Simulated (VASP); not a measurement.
Here is a VASP 6.6.1 calculation.

File INCAR:

```
PREC     = Accurate       # precision mode
ENCUT    = 600            # plane-wave cutoff, eV
EDIFF    = 1E-7           # SCF threshold, eV
ISMEAR   = 0              # smearing method
SIGMA    = 0.02           # smearing width, eV
LREAL    = F              # projectors in reciprocal space
LASPH    = T              # aspherical terms in the spheres
NELM     = 120            # most SCF steps
ALGO     = Normal         # electronic algorithm
ISIF     = 3              # what is computed and relaxed
LWAVE    = F              # write WAVECAR
LCHARG   = F              # write CHGCAR
GGA      = PE             # functional
IBRION   = 2              # ionic algorithm
NSW      = 70             # ionic steps
EDIFFG   = -0.004         # ionic threshold
PSTRESS  = 1875.0       
GGA_COMPAT= F            
NELMIN   = 4
```

File KPOINTS:

```
regular mesh
0
Gamma
  16 16 16
```

The input POSCAR:

```
SiC
1.0
    0.0000000000      1.9109955579      1.9109955579
    1.9109955579      0.0000000000      1.9109955579
    1.9109955579      1.9109955579      0.0000000000
Si C
1 1
Direct
    0.0000000000      0.0000000000      0.0000000000
    0.2500000000      0.2500000000      0.2500000000
```

Potentials or basis: VASP PAW PBE potentials, release 64 (Si, C).

Launch:

```bash
$ cat potpaw_PBE.64/Si/POTCAR potpaw_PBE.64/C/POTCAR > POTCAR
$ mpirun -np 1 vasp_std > vasp.out
```

Task: What does it give for the relaxed volume?

Result: 6.97 Å³/atom.

Task: What does it give for the relaxed cell?

Result: a = 2.702 Å, b = 2.702 Å, c = 2.702 Å, α = 60.00°, β = 60.00°, γ = 60.00°.

Task: Estimate the space group after relaxing (to 0.1 Å).

Result: F-43m (No. 216).

Task: What does it give for the band gap on the k mesh?

Result: 0.88 eV (least direct gap 4.79 eV).

The path:
| step | energy change (eV) | largest force (eV/Å) | pressure (GPa) | volume (Å³) |
| --- | --- | --- | --- | --- |
| 1 | 0.0000 | 0.0000 | 186.89 | 13.96 |
| 2 | 0.0625 | 0.0000 | 189.95 | 13.90 |
| 3 | 0.0128 | 0.0000 | 187.52 | 13.95 |

Caveat: the cell is relaxed towards a set pressure, so the run minimises the enthalpy, not the energy. A k mesh can miss the band edges.

Time and hardware: the PBE cell relaxation behind this (2 atoms in its input) needed 28 s of wall time on one MPI rank of Intel Xeon 8481C. The host was shared with other jobs, which can slow a run.
